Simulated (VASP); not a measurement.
Set up this calculation in VASP 6.6.1, as the native input.

```yaml
Task: relaxation of cell and atoms
Functional: LDA
Potentials_or_basis: VASP PAW LDA potentials, release 64 (La, N)
Cutoff: 600 eV
k_mesh: 8 × 8 × 8
Occupations: fermi-dirac, width 0.02 eV
Spin: no spin polarisation
Dipole_correction: no
Further_INCAR_settings: ALGO = Normal; EDIFF = 1e-07; IBRION = 2; EDIFFG = -0.005; NSW = 80; ISIF = 3
```

The structure of LaN lies in POSCAR:

```
LaN
1.0
    0.0000000000      2.8064594285      2.8064594285
    2.8064594285      0.0000000000      2.8064594285
    2.8064594285      2.8064594285      0.0000000000
La N
1 1
Direct
    0.0000000000      0.0000000000      0.0000000000
    0.2500000000      0.2500000000      0.2500000000
```

These files were run (other wordings do the same):

INCAR

```
SYSTEM = LaN
PREC     = Accurate       ! precision mode
ENCUT    = 600            ! plane-wave cutoff, eV
EDIFF    = 1E-7           ! SCF threshold, eV
ISMEAR   = -1             ! smearing method
SIGMA    = 0.02           ! smearing width, eV
LREAL    = .FALSE.        ! projectors in reciprocal space
LASPH    = .TRUE.         ! aspherical terms in the spheres
NELM     = 200            ! most SCF steps
ALGO     = Normal         ! electronic algorithm
ISIF     = 3              ! what is computed and relaxed
LWAVE    = .FALSE.        ! write WAVECAR
LCHARG   = .FALSE.        ! write CHGCAR
GGA      = CA             ! functional
IBRION   = 2              ! ionic algorithm
NSW      = 80             ! ionic steps
EDIFFG   = -0.005         ! ionic threshold
GGA_COMPAT= .FALSE.      
NELMIN   = 4            
LMAXMIX  = 6              ! l up to which the mixer works
```

KPOINTS

```
Automatic mesh
0
G
  8 8 8
  0 0 0
```

Potentials or basis: VASP PAW LDA potentials, release 64 (La, N).

Command:

```sh
$ cat potpaw_LDA.64/La/POTCAR potpaw_LDA.64/N/POTCAR > POTCAR
$ mpirun -np 1 vasp_std > vasp.out
```

Results of the run:

```
Relaxed volume                        : 20.85 Å³/atom
Relaxed cell                          : a = 3.892 Å, b = 3.892 Å, c = 3.892 Å, α = 60.00°, β = 60.00°, γ = 60.00°
Space group after relaxing (to 0.1 Å) : F-43m (No. 216)
Energy gained by relaxing             : 21.1 meV/atom
Ionic steps                           : 3
Pressure after relaxing               : 0.0 GPa
Band gap on the k mesh                : 1.03 eV (least direct gap 2.21 eV)
```

Caveat: the structure was generated, so it needn't be the stable form of LaN; spin-orbit coupling is left out, which moves the levels of the heavy elements.

Wall time 40 s on 1 thread of Intel(R) Xeon(R) Processor (Emerald Rapids) (shared host), peak memory 0.18 GiB.
